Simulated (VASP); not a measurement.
# C (C2/m) in VASP: notebook

Aim: see how the results for C move with the level of theory and the settings. Levels: LDA, PBE. Tasks: elastic constants, dielectric tensor.

Everything below comes from runs of VASP 6.6.1. Logs are shortened: lines on timing, memory, paths and dates and some standing lists are left out, and cuts for length are marked.

## 1. The cell of the first run

It takes space group C2/m (No. 12, monoclinic). The conventional cell has a = 4.255 Å, b = 2.457 Å, c = 3.765 Å, α = 90.00°, β = 111.49°, γ = 90.00°. C (site symmetry m) has 3 C at 1.42 Å within 1.9 Å.

## 2. Elastic constants, LDA

The input, INCAR:

```
  PREC = Accurate
  ENCUT = 600
  EDIFF = 1E-8
  ISMEAR = 0
  SIGMA = 0.01
  LREAL = False
  LASPH = True
  NELM = 80
  ALGO = Normal
  ISIF = 3
  LWAVE = False
  LCHARG = True
  IBRION = 6
  NFREE = 2
  POTIM = 0.015
  NSW = 1
```

The input, KPOINTS:

```
regular mesh
0
Gamma
  10 10 6
```

The input, POSCAR:

```
C
1.0
    2.1273203072     -1.2282824400      0.0000000000
    2.1273203072      1.2282824400      0.0000000000
   -1.3790696309      0.0000000000      3.5028300786
C
2
Direct
    0.1666444700      0.1666444700      0.9999069600
    0.8333555300      0.8333555300      0.0000930400
```

Potentials or basis: VASP PAW LDA potentials, release 64 (C).

On the command line:

```sh
> cat potpaw_LDA.64/C/POTCAR > POTCAR
> mpirun -np 1 vasp_std > vasp.out
```

OUTCAR:

```text
PREC = Accurate
   ENCUT = 600
   EDIFF = 1E-8
   ISMEAR = 0
   LREAL = False
   LASPH = True
   NELM = 80
   ISIF = 3
   IBRION = 6
   NFREE = 2
   POTIM = 0.015
   NSW = 1

 ion  position               nearest neighbor table
   1  0.167  0.167  1.000-   2 1.42   2 1.42   2 1.42
   2  0.833  0.833  0.000-   1 1.42   1 1.42   1 1.42

  LATTYP: Found a base centered monoclinic cell.
 ALAT       =     4.2546406144
 B/A-ratio  =     0.5773848141
 C/A-ratio  =     0.8848045598
 COS(beta)  =    -0.3663329314

  Lattice vectors:

 A1 = (   2.1273203072,  -1.2282824400,   0.0000000000)
 A2 = (   2.1273203072,   1.2282824400,   0.0000000000)
 A3 = (  -1.3790696309,   0.0000000000,   3.5028300786)

Analysis of symmetry for initial positions (statically):
=====================================================================
 Subroutine PRICEL returns:
 Original cell was already a primitive cell.

 Routine SETGRP: Setting up the symmetry group for a
 base centered monoclinic supercell.

 Subroutine GETGRP returns: Found  4 space group operations
 (whereof  4 operations were pure point group operations)
 out of a pool of  4 trial point group operations.

The static configuration has the point symmetry C_2h.

Analysis of symmetry for dynamics (positions and initial velocities):
=====================================================================
 Subroutine PRICEL returns:
 Original cell was already a primitive cell.

 Routine SETGRP: Setting up the symmetry group for a
 base centered monoclinic supercell.

 Subroutine GETGRP returns: Found  4 space group operations
 (whereof  4 operations were pure point group operations)
 out of a pool of  4 trial point group operations.

The dynamic configuration has the point symmetry C_2h.

 Subroutine INISYM returns: Found  4 space group operations
 (whereof  4 operations are pure point group operations),
 and found     1 'primitive' translations

----------------------------------------------------------------------------------------

                                     Primitive cell

  volume of cell :      18.3054

  direct lattice vectors                    reciprocal lattice vectors
     2.127320307 -1.228282440  0.000000000     0.235037478 -0.407072497  0.092534619
     2.127320307  1.228282440  0.000000000     0.235037478  0.407072497  0.092534619
    -1.379069631  0.000000000  3.502830079     0.000000000  0.000000000  0.285483446

  length of vectors
     2.456454649  2.456454649  3.764525416     0.479075453  0.479075453  0.285483446

  position of ions in fractional coordinates (direct lattice)
     0.166644470  0.166644470  0.999906960
     0.833355530  0.833355530  0.000093040

  ion indices of the primitive-cell ions
   primitive index   ion index
                 1           1
                 2           2

----------------------------------------------------------------------------------------

 KPOINTS: regular mesh

Automatic generation of k-mesh.
 Grid dimensions read from file:
 generate k-points for:   10   10    6

 Generating k-lattice:

  Cartesian coordinates                     Fractional coordinates (reciprocal lattice)
     0.023503748 -0.040707250  0.009253462     0.100000000  0.000000000  0.000000000
[... 111 lines left out ...]

  FORCE on cell =-STRESS in cart. coord.  units (eV):
  Direction    XX          YY          ZZ          XY          YZ          ZX
  --------------------------------------------------------------------------------------
  -------------------------------------------------------------------------------------
  Total       -0.5779088     -0.5857039     -0.1445761      0.0000000      0.0000000     -0.0035048
  in kB      -50.5812666    -51.2635255    -12.6539733      0.0000000      0.0000000     -0.3067604
  external PRESSURE =     -38.1662552 kB  Pullay stress =       0.0000000 kB
[... 89 lines left out ...]
  FREE ENERGIE OF THE ION-ELECTRON SYSTEM (eV)
  ---------------------------------------------------
  free  energy   TOTEN  =       -20.2234914986 eV

  energy  without entropy=      -20.2234914986  energy(sigma->0) =      -20.22349150

[... ionic steps 4 to 16 ...]

--------------------------------------- Ionic step       17  -------------------------------------------

 number of electron       8.0000000 magnetization

------------------------ aborting loop because EDIFF is reached ----------------------------------------
[... 67 lines left out ...]
--------------------------------------- Ionic step       19  -------------------------------------------

 number of electron       8.0000000 magnetization

 Free energy of the ion-electron system (eV)
  ---------------------------------------------------
  ext. energy  EPLUGINS =         0.00000000
  ---------------------------------------------------
  free energy    TOTEN  =       -20.22657265 eV

  energy without entropy =      -20.22657265  energy(sigma->0) =      -20.22657265

 E-fermi :   3.7901     XC(G=0): -10.4933

 val. band max:        3.6518999271   @ k =  -0.3000   0.3000   0.0000
 cond. band min:       4.9838600264   @ k =  -0.3000   0.4000   0.3333
 fundamental gap:      1.3319600993
 Fermi energy:         3.7900762482

 k-point     1 :       0.0000    0.0000    0.0000
  band No.  band energies     occupation
      1     -15.2419      2.00000
      2      -2.5980      2.00000
      3       1.2357      2.00000
      4       1.2394      2.00000
      5       7.7300      0.00000
      6      12.6116      0.00000
      7      12.6140      0.00000
      8      15.6469      0.00000
[... 243 lines left out ...]
 k-point    24 :       0.4000    0.3000    0.0000
  band No.  band energies     occupation
      1     -12.1262      2.00000
      2      -5.5862      2.00000
      3      -2.3882      2.00000
      4       0.1092      2.00000
      5       8.2998      0.00000
      6      12.8006      0.00000
      7      13.3740      0.00000
      8      19.3175      0.00000

 [... further k-points ...]
[... 5 lines left out ...]
  --------------------------------------------------------------------------------------
  -------------------------------------------------------------------------------------
  Total       -0.5776998     -0.5854692     -0.1505063      0.0000000      0.0000000     -0.0035371
  in kB      -50.5629774    -51.2429847    -13.1730083      0.0000000      0.0000000     -0.3095792
  external PRESSURE =     -38.3263235 kB  Pullay stress =       0.0000000 kB
[... 17 lines left out ...]
  FREE ENERGIE OF THE ION-ELECTRON SYSTEM (eV)
  ---------------------------------------------------
  free  energy   TOTEN  =       -20.2265726464 eV

  energy  without entropy=      -20.2265726464  energy(sigma->0) =      -20.22657265

 INTERNAL STRAIN TENSORS FROM STRAINED CELLS
 ============================================

 INTERNAL STRAIN TENSOR FOR ION    1 for displacements in x,y,z  (eV/Angst):
          X           Y           Z          XY          YZ          ZX
  --------------------------------------------------------------------------------
  x   -12.71302    12.68095    -0.00787     0.00067     0.00085     0.07611
  y     0.00000     0.00000     0.00000    12.61814     0.07438     0.00000
  z    -0.03854    -0.03957     0.11390     0.00001    -0.00002     0.00449

 INTERNAL STRAIN TENSORS FROM DISPLACED ATOMS
 ============================================

 INTERNAL STRAIN TENSOR FOR ION    1 for displacements in x,y,z  (eV/Angst):
          X           Y           Z          XY          YZ          ZX
  --------------------------------------------------------------------------------
  x   -12.65633    12.62834    -0.00425     0.00000     0.00000     0.07534
  y     0.00000     0.00000     0.00000    12.63041     0.07716     0.00000
  z    -0.03794    -0.03978     0.11717     0.00000     0.00000     0.00238

 INTERNAL STRAIN TENSOR FOR ION    2 for displacements in x,y,z  (eV/Angst):
          X           Y           Z          XY          YZ          ZX
  --------------------------------------------------------------------------------
  x    12.65633   -12.62834     0.00425     0.00000     0.00000    -0.07534
  y     0.00000     0.00000     0.00000   -12.63041    -0.07716     0.00000
  z     0.03794     0.03978    -0.11717     0.00000     0.00000    -0.00238

 Eigenvectors and eigenvalues of the dynamical matrix
 ----------------------------------------------------

   1 f  =   47.348523 THz   297.499546 2PiTHz 1579.376733 cm-1   195.817670 meV
             X         Y         Z           dx          dy          dz
     -0.669929  0.000000  3.502504    -0.707107    0.000000    0.000022
      3.545500  0.000000  0.000326     0.707107   -0.000000   -0.000022
[... 11 lines left out ...]
   4 f  =    0.000001 THz     0.000005 2PiTHz    0.000025 cm-1     0.000003 meV
             X         Y         Z           dx          dy          dz
     -0.669929  0.000000  3.502504    -0.000002    0.507568   -0.492316
      3.545500  0.000000  0.000326    -0.000002    0.507568   -0.492316

   5 f/i=    0.000000 THz     0.000000 2PiTHz    0.000002 cm-1     0.000000 meV
             X         Y         Z           dx          dy          dz
     -0.669929  0.000000  3.502504     0.707107   -0.000136   -0.000144
      3.545500  0.000000  0.000326     0.707107   -0.000136   -0.000144

   6 f/i=    0.000000 THz     0.000002 2PiTHz    0.000011 cm-1     0.000001 meV
             X         Y         Z           dx          dy          dz
     -0.669929  0.000000  3.502504    -0.000198   -0.492316   -0.507568
      3.545500  0.000000  0.000326    -0.000198   -0.492316   -0.507568

--------------------------------------------------------------------------------------------------------

 ELASTIC MODULI CONTR FROM IONIC RELAXATION (kBar)
 Direction    XX          YY          ZZ          XY          YZ          ZX
 --------------------------------------------------------------------------------
 XX        -254.5058    253.9282     -0.0630      0.0000      0.0000      1.5155
 YY         253.9282   -253.3822      0.1086     -0.0000     -0.0000     -1.5112
 ZZ          -0.0630      0.1086     -0.0690      0.0000      0.0000     -0.0009
 XY           0.0000     -0.0000      0.0000   -253.4658     -1.5484     -0.0000
 YZ           0.0000     -0.0000      0.0000     -1.5484     -0.0095     -0.0000
 ZX           1.5155     -1.5112     -0.0009     -0.0000     -0.0000     -0.0090
 --------------------------------------------------------------------------------

 TOTAL ELASTIC MODULI (kBar)
 Direction    XX          YY          ZZ          XY          YZ          ZX
 --------------------------------------------------------------------------------
 XX       10169.8347   1823.2780    -26.6042      0.0000      0.0000    -11.9856
 YY        1823.2780  10169.2022    -30.1649     -0.0000     -0.0000     13.2827
 ZZ         -26.6042    -30.1649    135.3703      0.0000      0.0000     -3.5684
 XY           0.0000     -0.0000      0.0000   4169.4620     13.3022     -0.0000
 YZ           0.0000     -0.0000      0.0000     13.3022     60.5872     -0.0000
 ZX         -11.9856     13.2827     -3.5684     -0.0000     -0.0000     25.9709
 --------------------------------------------------------------------------------
```

Run time: 3.2 min. Hardware: 1 thread of Intel Xeon Platinum 8559C (Emerald Rapids), shared host; peak memory 0.2 GiB.

What came out:

```
Voigt bulk modulus            : 263 GPa
Highest phonon frequency at Γ : 1579 cm⁻¹
```

Phonon frequencies in cm⁻¹ (negative: imaginary):
| q point | frequencies |
| --- | --- |
| (0.000, 0.000, 0.000) | 0 0 0 888 1579 1579 |

Elastic tensor in Voigt notation (GPa, in the Cartesian axes of the cell as first typed):
```
1012  177   -6    0   -1    0
 177 1012   -6    0    1    0
  -6   -6   12    0    0    0
   0    0    0    6    0    1
  -1    1    0    0    3    0
   0    0    0    1    0  417
```

Clamped-ion elastic tensor (GPa):
```
1037  152   -6    0   -1    0
 152 1037   -6    0    1    0
  -6   -6   12    0    0    0
   0    0    0    6    0    1
  -1    1    0    0    3    0
   0    0    0    1    0  442
```

On the elastic constants: the pressures along x, y and z are −5.1, −5.1 and −1.3 GPa, from the first "in kB" line of OUTCAR. With IBRION = 6, VASP's tables follow a convention in which the nine constants of the upper-left block (C11, C12, …, C33) lack the cell's pressure, while stability, moduli and sound speeds follow from the slopes of stress against strain, which include it. So each of those nine had the mean of the pressures along its two axes added, and the others, such as C44, are unchanged. For a stress that isn't hydrostatic this is approximate, and the constants may still be off by about 3.9 GPa. That makes C11 1012 GPa in place of 1017, and the Voigt bulk modulus 263 GPa in place of 267. The table in the OUTCAR excerpt is as VASP printed it.

Caveat: the cell is under stress, which shifts elastic constants.

(Continued in part 2 of 2.)
